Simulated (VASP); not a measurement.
Crystal: TiC3.

```
Ti C
1.0
     3.65779    0.00000    0.00000
     0.00000    3.65779    0.00000
     0.00000    0.00000    4.32622
Ti C
1 3
Direct
  0.00000 0.00000 0.50000
  0.50000 0.50000 0.50000
  0.00000 0.50000 0.50000
  0.50000 0.00000 0.50000
```

The cell was generated, and may not be a known phase.

```yaml
Program: VASP 6.6.1
Task: relaxation of cell and atoms
Functional: PBE
Potentials_or_basis: VASP PAW PBE potentials, release 64 (Ti_sv, C)
Cutoff: 600 eV
k_mesh: 5 × 5 × 5
Occupations: gaussian, width 0.2 eV
Spin: no spin polarisation
```

At the start: pressure 25.5 GPa; volume 14.47 Å³/atom.

Q: How do energy, volume and symmetry change on relaxing?

A: Over 4 steps the energy falls by 235.6 meV/atom and the volume is 16.70 Å³/atom (+15.4 %); space group P4/mmm (No. 123, to 0.1 Å) before and after.

The path:
```tsv
step	energy change (eV)	largest force (eV/Å)	pressure (GPa)	volume (Å³)
1	0.0000	0.0000	25.48	57.88
2	0.0205	0.0000	-14.50	78.76
3	-0.9407	0.0000	-0.73	67.18
4	-0.9425	0.0000	-0.03	66.81
```

Final structure:
```
CELL_PARAMETERS angstrom
3.93079 0.00000 0.00000
0.00000 3.93079 0.00000
0.00000 0.00000 4.32413
ATOMIC_POSITIONS crystal
Ti 0.00000 0.00000 0.50000
C 0.50000 0.50000 0.50000
C 0.00000 0.50000 0.50000
C 0.50000 0.00000 0.50000
```

Caveat: the volume moved by over 15 % at a fixed basis, so the end points are rough.

Run time: the PBE cell relaxation behind this (4 atoms in its input) took 1.8 min on one MPI rank of Intel Xeon 8481C. Command: `mpirun -np 1 vasp_std > vasp.out`. The host was shared, so the time is rough.
